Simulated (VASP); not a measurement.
# Mn (P6_3/mmc) in VASP: notebook

The runs below take Mn through single point, with r2SCAN.

Everything below comes from runs of VASP 6.6.1. Logs are shortened: lines on timing, memory, paths and dates and some standing lists are left out, and cuts for length are marked.

**1. The cell of the first run**

The structure is hexagonal, space group P6_3/mmc (No. 194). The conventional cell has a = 2.457 Å, b = 2.457 Å, c = 3.987 Å, α = 90.00°, β = 90.00°, γ = 120.00°. Within 3.2 Å of Mn (site symmetry -6m2) lie 12 Mn at 2.45 to 2.46 Å.

**2. Single point, r2SCAN**

File POSCAR:

```
Mn
1.0
    2.4570490979      0.0000000000      0.0000000000
   -1.2285245489      2.1278669372      0.0000000000
    0.0000000000      0.0000000000      3.9868346924
Mn
2
Direct
    0.3333333333      0.6666666667      0.2500000000
    0.6666666667      0.3333333333      0.7500000000
```

File INCAR.step1:

```
PREC = Accurate
ENCUT = 520
ISMEAR = -1
SIGMA = 0.1
LREAL = F
LASPH = T
NELM = 80
NBANDS = 20
GGA = PE
ALGO = Normal
EDIFF = 1E-4
LWAVE = T
LCHARG = F
```

File INCAR.step2:

```
PREC = Accurate
ENCUT = 520
EDIFF = 1E-7
ISMEAR = -1
SIGMA = 0.1
LREAL = F
LASPH = T
NELM = 80
ALGO = Normal
ISIF = 2
LWAVE = F
LCHARG = F
METAGGA = R2SCAN
LMIXTAU = T
NBANDS = 20
ISTART = 1
```

File KPOINTS:

```
Automatic mesh
0
Gamma
  8 8 4
```

Potentials or basis: VASP PAW PBE potentials, release 64 (Mn_pv).

Command:

```sh
> cat potpaw_PBE.64/Mn_pv/POTCAR > POTCAR
> cp INCAR.step1 INCAR
> mpirun -np 1 vasp_std > vasp.out
> cp INCAR.step2 INCAR
> mpirun -np 1 vasp_std > vasp.out
```

OUTCAR:

```text
PREC = Accurate
   ENCUT = 520
   EDIFF = 1E-7
   ISMEAR = -1
   LREAL = F
   LASPH = T
   NELM = 80
   ISIF = 2
   METAGGA = R2SCAN
   ISTART = 1

 ion  position               nearest neighbor table
   1  0.333  0.667  0.250-   2 2.45   2 2.45   2 2.45   2 2.45   2 2.45   2 2.45
   2  0.667  0.333  0.750-   1 2.45   1 2.45   1 2.45   1 2.45   1 2.45   1 2.45

  LATTYP: Found a hexagonal cell.
 ALAT       =     2.4570490979
 C/A-ratio  =     1.6226109180

  Lattice vectors:

 A1 = (   2.4570490979,   0.0000000000,   0.0000000000)
 A2 = (  -1.2285245489,   2.1278669372,   0.0000000000)
 A3 = (   0.0000000000,   0.0000000000,   3.9868346924)

Analysis of symmetry for initial positions (statically):
=====================================================================
 Subroutine PRICEL returns:
 Original cell was already a primitive cell.

 Routine SETGRP: Setting up the symmetry group for a
 hexagonal supercell.

 Subroutine GETGRP returns: Found 24 space group operations
 (whereof 12 operations were pure point group operations)
 out of a pool of 24 trial point group operations.

The static configuration has the point symmetry D_3d.
 The point group associated with its full space group is D_6h.

Analysis of symmetry for dynamics (positions and initial velocities):
=====================================================================
 Subroutine PRICEL returns:
 Original cell was already a primitive cell.

 Routine SETGRP: Setting up the symmetry group for a
 hexagonal supercell.

 Subroutine GETGRP returns: Found 24 space group operations
 (whereof 12 operations were pure point group operations)
 out of a pool of 24 trial point group operations.

The dynamic configuration has the point symmetry D_3d.
 The point group associated with its full space group is D_6h.

 Subroutine INISYM returns: Found 24 space group operations
 (whereof 12 operations are pure point group operations),
 and found     1 'primitive' translations

----------------------------------------------------------------------------------------

                                     Primitive cell

  volume of cell :      20.8443

  direct lattice vectors                    reciprocal lattice vectors
     2.457049098  0.000000000  0.000000000     0.406992274  0.234977099  0.000000000
[... 75 lines left out ...]
   NGXF,Y,Z  is equivalent  to a cutoff of  24.36, 24.36, 25.02 a.u.
 SYSTEM =  unknown system
   PREC   = accura    normal or accurate (medium, high low for compatibility)
   ISTART =      1    job   : 0-new  1-cont  2-samecut
   ICHARG =      0    charge: 1-file 2-atom 10-const
   ISPIN  =      1    spin polarized calculation?
   LNONCOLLINEAR =      F non collinear calculations
   LSORBIT =      F    spin-orbit coupling
   LASPH  =      T    aspherical Exc in radial PAW
   ENCUT  =  520.0 eV  38.22 Ry    6.18 a.u.   4.57  4.57  7.41*2*pi/ulx,y,z
   NELM   =     80;   NELMIN=  2; NELMDL=  0     # of ELM steps
   EDIFF  = 0.1E-06   stopping-criterion for ELM
   LREAL  =      F    real-space projection
   EDIFFG = 0.1E-05   stopping-criterion for IOM
   NSW    =      0    number of steps for IOM
   IBRION =     -1    ionic relax: 0-MD 1-quasi-New 2-CG
   NFREE  =      0    steps in history (QN), initial steepest desc. (CG)
   ISIF   =      2    stress and relaxation
   ISYM   =      2    0-nonsym 1-usesym 2-fastsym
   POTIM  = 0.5000    time-step for ionic-motion
   TEBEG  =    0.0;   TEEND  =   0.0 temperature during run
   PSTRESS=    0.0 pullay stress
   NELECT =      26.0000    total number of electrons
   NUPDOWN=      -1.0000    fix difference up-down
   EMIN   =  10.00;   EMAX   =-10.00  energy-range for DOS
   EFERMI =   0.00;   METHOD = LEGACY
   ISMEAR =    -1;   SIGMA  =   0.10  broadening in eV -4-tet -1-fermi 0-gaus
   EFERMI_NEDOS =   21; number of points for ismear=-14 and -15
   IALGO  =     38    algorithm
   IMIX   =      4    mixing-type and parameters
     AMIX     =   0.40;   BMIX     =  1.00
     AMIX_MAG =   1.60;   BMIX_MAG =  1.00
  volume/ion in A,a.u.               =      10.42        70.33
  Fermi-wavevector in a.u.,A,eV,Ry     =   1.762262  3.330192 42.253801  3.105567
  Thomas-Fermi vector in A             =   2.830669
   LORBIT       =      0    0 simple, 1 ext, 2 COOP (PROOUT), +10 PAW based schemes
   METAGGA = R2SCAN    functional components
   LHFCALC =     F    Hartree Fock is set to
   AEXX    =    0.0000 exact exchange contribution
   IVDW    =     0    specifies the selected vdW correction
   LEPSILON=     F    determine dielectric tensor
   LRPA    =     F    only Hartree local field effects (RPA)
 non-spin polarized calculation
  energy-cutoff  :      520.00
  volume of cell :       20.84
 maximum number of plane-waves:       578
   NGX =  9   NGY =  9   NGZ = 15

 number of electron      26.0000030 magnetization

 Free energy of the ion-electron system (eV)
  ---------------------------------------------------
  ext. energy  EPLUGINS =         0.00000000
  ---------------------------------------------------
  free energy    TOTEN  =       -28.56771421 eV

  energy without entropy =      -28.47391566  energy(sigma->0) =      -28.52081494

 E-fermi :  10.7122     XC(G=0): -15.6171

 val. band max:       10.6604552295   @ k =   0.1250  -0.0000   0.0000
 cond. band min:      10.7373608578   @ k =   0.2500   0.1250   0.5000
 fundamental gap:      0.0769056283
 Fermi energy:        10.7122417483

 k-point     1 :       0.0000    0.0000    0.0000
  band No.  band energies     occupation
      1     -39.4339      2.00000
      2     -38.6758      2.00000
      3     -38.6756      2.00000
      4     -38.5586      2.00000
      5     -38.5585      2.00000
      6     -38.5447      2.00000
[... 541 lines left out ...]
     19      23.7001      0.00000
     20      23.7001      0.00000

 [... further k-points ...]
[... 5 lines left out ...]
  --------------------------------------------------------------------------------------
  -------------------------------------------------------------------------------------
  Total        0.0557356      0.0557356      0.0280416      0.0000000      0.0000000      0.0000000
  in kB        4.2840711      4.2840711      2.1553976      0.0000000      0.0000000      0.0000000
  external PRESSURE =       3.5745133 kB  Pullay stress =       0.0000000 kB

 VOLUME and BASIS-vectors are now :
 -----------------------------------------------------------------------------
  energy-cutoff  :      520.00
  volume of cell :       20.84
      direct lattice vectors                 reciprocal lattice vectors
     2.457049098  0.000000000  0.000000000     0.406992274  0.234977099  0.000000000
    -1.228524549  2.127866937  0.000000000     0.000000000  0.469954198  0.000000000
     0.000000000  0.000000000  3.986834692     0.000000000  0.000000000  0.250825549

 POSITION                                       TOTAL-FORCE (eV/Angst)
 -----------------------------------------------------------------------------------
     -0.00000      1.41858      0.99671         0.000000     -0.000000      0.000000
      1.22852      0.70929      2.99013        -0.000000      0.000000      0.000000
 -----------------------------------------------------------------------------------
    total drift:                               -0.000000      0.000000     -0.000000

  FREE ENERGIE OF THE ION-ELECTRON SYSTEM (eV)
  ---------------------------------------------------
  free  energy   TOTEN  =       -28.5677142123 eV

  energy  without entropy=      -28.4739156591  energy(sigma->0) =      -28.52081494
```

It took 37 s on 1 thread of Intel Xeon 6975P-C, shared host; peak memory 0.14 GiB.

Results:

```
Free energy            : -28.5677 eV
Pressure               : 0.4 GPa
Band gap on the k mesh : zero (band 13 reaches 11.65 eV, above the bottom of band 14 at 9.61 eV)
```

Stress tensor (GPa, compression positive):
```
0.43 0.00 0.00
0.00 0.43 0.00
0.00 0.00 0.22
```

Levels at points of the mesh, in eV from the Fermi level:
```csv
k point,band 9,band 10,band 11,band 12,band 13,band 14,band 15,band 16,band 17,band 18
"(0.00, 0.00, 0.00)",-1.09,-1.02,-1.02,-0.52,-0.52,0.09,0.09,0.57,1.75,1.75
"(0.50, 0.00, 0.00)",-4.03,-1.55,-1.21,-1.03,-0.48,1.96,2.13,2.19,3.79,6.07
"(0.00, 0.00, 0.50)",-1.72,-1.72,-1.10,-1.10,-1.10,-1.10,1.30,1.30,1.30,1.30
"(0.50, 0.00, 0.50)",-2.90,-2.90,0.23,0.23,0.84,0.84,2.10,2.10,3.33,3.33
```

Caveat: the k points lie up to 0.39 Å⁻¹ apart; the PAW data sets were made with another functional, which shifts forces and pressure a little; the run has no spin polarisation.

**3. Single point, r2SCAN, collinear spin, antiferromagnetic start (volume scaled by 0.88)**

File POSCAR:

```
Mn
1.0
    2.7101812532      0.0000000000      0.0000000000
   -1.3550906266      2.3470858142      0.0000000000
    0.0000000000      0.0000000000      4.1000443009
Mn
2
Direct
    0.3333333333      0.6666666667      0.2500000000
    0.6666666667      0.3333333333      0.7500000000
```

File INCAR.step1:

```
SYSTEM = Mn
PREC     = Accurate       ! precision mode
ENCUT    = 520            ! plane-wave cutoff, eV
ISMEAR   = -1             ! smearing method
SIGMA    = 0.05           ! smearing width, eV
LREAL    = .FALSE.        ! projectors in reciprocal space
LASPH    = .TRUE.         ! aspherical terms in the spheres
NELM     = 150            ! most SCF steps
ISPIN    = 2              ! spin polarisation
MAGMOM   = 3.709 -3.709   ! initial moments
LMAXMIX  = 4              ! l up to which the mixer works
NBANDS   = 24             ! bands
GGA      = PE             ! functional
ALGO     = Normal         ! electronic algorithm
EDIFF    = 1E-4           ! SCF threshold, eV
LWAVE    = .TRUE.         ! write WAVECAR
LCHARG   = .FALSE.        ! write CHGCAR
```

File INCAR.step2:

```
SYSTEM = Mn
PREC     = Accurate       ! precision mode
ENCUT    = 520            ! plane-wave cutoff, eV
EDIFF    = 1E-6           ! SCF threshold, eV
ISMEAR   = -1             ! smearing method
SIGMA    = 0.05           ! smearing width, eV
LREAL    = .FALSE.        ! projectors in reciprocal space
LASPH    = .TRUE.         ! aspherical terms in the spheres
NELM     = 150            ! most SCF steps
ALGO     = Normal         ! electronic algorithm
ISIF     = 2              ! what is computed and relaxed
LWAVE    = .FALSE.        ! write WAVECAR
LCHARG   = .TRUE.         ! write CHGCAR
ISPIN    = 2              ! spin polarisation
MAGMOM   = 3.709 -3.709   ! initial moments
LORBIT   = 11             ! projections on sites
LMAXMIX  = 4              ! l up to which the mixer works
METAGGA  = R2SCAN         ! meta-GGA
LMIXTAU  = .TRUE.       
LELF     = .TRUE.         ! ELF
LVHAR    = .TRUE.       
NBANDS   = 24             ! bands
ISTART   = 1
```

File KPOINTS:

```
regular mesh
0
G
  14 14 8
  0 0 0
```

Potentials or basis: VASP PAW PBE potentials, release 64 (Mn_pv).

Command:

```sh
> cat potpaw_PBE.64/Mn_pv/POTCAR > POTCAR
> cp INCAR.step1 INCAR
> mpirun -np 1 vasp_std > vasp.out
> cp INCAR.step2 INCAR
> mpirun -np 1 vasp_std > vasp.out
```

Run time: 5.5 min. Hardware: 1 thread of Intel Xeon 6975P-C (Granite Rapids), shared host; peak memory 0.22 GiB.

It converged, with:

* Free energy: -29.2204 eV
* Pressure: 11.2 GPa
* Band gap on the k mesh: zero (filled and empty bands overlap)
* Net moment: 0.00 μB per cell
* Site moments: Mn +3.40, -3.40 μB
* Valence electrons inside the program's atomic spheres: Mn 11.71

Stress tensor (GPa, compression positive):
```
11.85  0.00  0.00
 0.00 11.85  0.00
 0.00  0.00 10.02
```

Levels at points of the mesh, in eV from the Fermi level:
Spin up:
| k point | band 9 | band 10 | band 11 | band 12 | band 13 | band 14 | band 15 | band 16 | band 17 | band 18 |
| --- | --- | --- | --- | --- | --- | --- | --- | --- | --- | --- |
| (0.00, 0.00, 0.00) | -3.17 | -3.17 | -2.21 | -2.21 | -0.26 | -0.12 | 1.18 | 1.18 | 2.29 | 2.29 |
| (0.50, 0.00, 0.00) | -4.29 | -2.81 | -2.50 | -1.39 | -0.60 | 0.05 | 1.64 | 2.28 | 3.42 | 4.84 |
| (0.00, 0.00, 0.50) | -3.46 | -3.24 | -3.24 | -2.29 | -2.29 | 0.39 | 1.46 | 1.46 | 2.27 | 2.27 |
| (0.50, 0.00, 0.50) | -3.59 | -2.50 | -1.65 | -1.40 | -1.01 | 0.82 | 1.44 | 1.50 | 2.83 | 3.43 |
Spin down:
| k point | band 10 | band 11 | band 12 | band 13 | band 14 | band 15 | band 16 | band 17 |
| --- | --- | --- | --- | --- | --- | --- | --- | --- |
| (0.00, 0.00, 0.00) | -3.17 | -2.21 | -2.21 | -0.26 | -0.12 | 1.18 | 1.18 | 2.29 |
| (0.50, 0.00, 0.00) | -2.81 | -2.50 | -1.39 | -0.60 | 0.05 | 1.64 | 2.28 | 3.42 |
| (0.00, 0.00, 0.50) | -3.24 | -3.24 | -2.29 | -2.29 | 0.39 | 1.46 | 1.46 | 2.27 |
| (0.50, 0.00, 0.50) | -2.50 | -1.65 | -1.40 | -1.01 | 0.82 | 1.44 | 1.50 | 2.83 |

Caveat: the PAW data sets were made with another functional, which shifts forces and pressure a little.

**4. Single point, r2SCAN, collinear spin, antiferromagnetic start (volume scaled by 0.92)**

File POSCAR:

```
Mn
1.0
    2.7506376842      0.0000000000      0.0000000000
   -1.3753188421      2.3821221111      0.0000000000
    0.0000000000      0.0000000000      4.1612480152
Mn
2
Direct
    0.3333333333      0.6666666667      0.2500000000
    0.6666666667      0.3333333333      0.7500000000
```

File INCAR.step1:

```
SYSTEM = Mn
ALGO = Normal
EDIFF = 1E-4
ENCUT = 520
GGA = PE
ISMEAR = -1
ISPIN = 2
LASPH = .True.
LCHARG = .False.
LMAXMIX = 4
LREAL = .False.
LWAVE = .True.
MAGMOM = 3.709 -3.709
NBANDS = 24
NELM = 150
PREC = Accurate
SIGMA = 0.05
```

File INCAR.step2:

```
SYSTEM = Mn
ALGO = Normal
EDIFF = 1E-6
ENCUT = 520
ISIF = 2
ISMEAR = -1
ISPIN = 2
ISTART = 1
LASPH = .True.
LCHARG = .True.
LELF = .True.
LMAXMIX = 4
LMIXTAU = .True.
LORBIT = 11
LREAL = .False.
LVHAR = .True.
LWAVE = .False.
MAGMOM = 3.709 -3.709
METAGGA = R2SCAN
NBANDS = 24
NELM = 150
PREC = Accurate
SIGMA = 0.05
```

File KPOINTS:

```
k-points
0
Gamma
  14 14 8
  0 0 0
```

Command:

```sh
> cat potpaw_PBE.64/Mn_pv/POTCAR > POTCAR
> cp INCAR.step1 INCAR
> mpirun -np 1 vasp_std > vasp.out
> cp INCAR.step2 INCAR
> mpirun -np 1 vasp_std > vasp.out
```

Wall time 5.3 min (1 thread of Intel Xeon 6975P-C (Granite Rapids), shared host); peak memory 0.22 GiB.

The run converged. Its results:

```
Free energy                                           : -29.2871 eV
Pressure                                              : 7.1 GPa
Band gap on the k mesh                                : zero (filled and empty bands overlap)
Net moment                                            : 0.00 μB per cell
Site moments                                          : Mn +3.52, -3.52 μB
Valence electrons inside the program's atomic spheres : Mn 11.65
```

Stress tensor (GPa, compression positive):
```
7.47 0.00 0.00
0.00 7.47 0.00
0.00 0.00 6.24
```

Levels at points of the mesh, in eV from the Fermi level:
Spin up:
| k point | band 11 | band 12 | band 13 | band 14 | band 15 | band 16 |
| --- | --- | --- | --- | --- | --- | --- |
| (0.00, 0.00, 0.00) | -2.33 | -2.33 | -0.23 | -0.21 | 1.25 | 1.25 |
| (0.50, 0.00, 0.00) | -2.46 | -1.59 | -0.55 | 0.04 | 1.44 | 2.23 |
| (0.00, 0.00, 0.50) | -3.31 | -2.40 | -2.40 | 0.51 | 1.49 | 1.49 |
| (0.50, 0.00, 0.50) | -1.60 | -1.57 | -1.08 | 0.82 | 1.26 | 1.53 |
Spin down:
```csv
k point,band 11,band 12,band 13,band 14,band 15,band 16
"(0.00, 0.00, 0.00)",-2.33,-2.33,-0.23,-0.21,1.25,1.25
"(0.50, 0.00, 0.00)",-2.46,-1.59,-0.55,0.04,1.44,2.23
"(0.00, 0.00, 0.50)",-3.31,-2.40,-2.40,0.51,1.49,1.49
"(0.50, 0.00, 0.50)",-1.60,-1.57,-1.08,0.82,1.26,1.53
```

Caveat: the PAW data sets were made with another functional, which shifts forces and pressure a little.

**5. Single point, r2SCAN, collinear spin, antiferromagnetic start (volume scaled by 0.96)**

File POSCAR:

```
Mn
1.0
    2.7899378179      0.0000000000      0.0000000000
   -1.3949689089      2.4161570253      0.0000000000
    0.0000000000      0.0000000000      4.2207024481
Mn
2
Direct
    0.3333333333      0.6666666667      0.2500000000
    0.6666666667      0.3333333333      0.7500000000
```

File INCAR.step1:

```
SYSTEM = Mn
PREC = Accurate
ENCUT = 520
ISMEAR = -1
SIGMA = 0.05
LREAL = .False.
LASPH = .True.
NELM = 150
ISPIN = 2
MAGMOM = 3.709 -3.709
LMAXMIX = 4
NBANDS = 24
GGA = PE
ALGO = Normal
EDIFF = 1E-4
LWAVE = .True.
LCHARG = .False.
```

File INCAR.step2:

```
SYSTEM = Mn
PREC = Accurate
ENCUT = 520
EDIFF = 1E-6
ISMEAR = -1
SIGMA = 0.05
LREAL = .False.
LASPH = .True.
NELM = 150
ALGO = Normal
ISIF = 2
LWAVE = .False.
LCHARG = .False.
ISPIN = 2
MAGMOM = 3.709 -3.709
LORBIT = 11
LMAXMIX = 4
METAGGA = R2SCAN
LMIXTAU = .True.
NBANDS = 24
ISTART = 1
```

File KPOINTS:

```
Automatic mesh
0
Gamma
  14 14 8
  0 0 0
```

Command:

```sh
> cat potpaw_PBE.64/Mn_pv/POTCAR > POTCAR
> cp INCAR.step1 INCAR
> mpirun -np 1 vasp_std > vasp.out
> cp INCAR.step2 INCAR
> mpirun -np 1 vasp_std > vasp.out
```

It took 4.2 min on 1 thread of Intel Xeon 6975P-C (Granite Rapids), shared host; peak memory 0.24 GiB.

The run converged. Its results:

```yaml
Free_energy: -29.3259 eV
Pressure: 3.3 GPa
Band_gap_on_the_k_mesh: zero (filled and empty bands overlap)
Net_moment: 0.00 μB per cell
Site_moments: Mn +3.62, -3.62 μB
Valence_electrons_inside_the_program's_atomic_spheres: Mn 11.60
```

Stress tensor (GPa, compression positive):
```
3.36 0.00 0.00
0.00 3.36 0.00
0.00 0.00 3.18
```

Levels at points of the mesh, in eV from the Fermi level:
Spin up:
```
           k point  band 9  band 10  band 11  band 12  band 13  band 14  band 15  band 16  band 17  band 18
(0.00, 0.00, 0.00)   -3.30    -3.30    -2.44    -2.44    -0.31    -0.17     1.31     1.31     2.28     2.28
(0.50, 0.00, 0.00)   -4.21    -2.91    -2.41    -1.76    -0.48     0.02     1.29     2.21     3.32     4.53
(0.00, 0.00, 0.50)   -3.56    -3.35    -3.35    -2.49    -2.49     0.61     1.52     1.52     2.26     2.26
(0.50, 0.00, 0.50)   -3.56    -2.70    -1.76    -1.51    -1.12     0.82     1.11     1.57     2.68     3.33
```
Spin down:
```
           k point  band 10  band 11  band 12  band 13  band 14  band 15  band 16  band 17
(0.00, 0.00, 0.00)    -3.30    -2.44    -2.44    -0.31    -0.17     1.31     1.31     2.28
(0.50, 0.00, 0.00)    -2.91    -2.41    -1.76    -0.48     0.02     1.29     2.21     3.32
(0.00, 0.00, 0.50)    -3.35    -3.35    -2.49    -2.49     0.61     1.52     1.52     2.26
(0.50, 0.00, 0.50)    -2.70    -1.76    -1.51    -1.12     0.82     1.11     1.57     2.68
```

Caveat: the PAW data sets were made with another functional, which shifts forces and pressure a little.

(Part 1 of 2 ends here.)
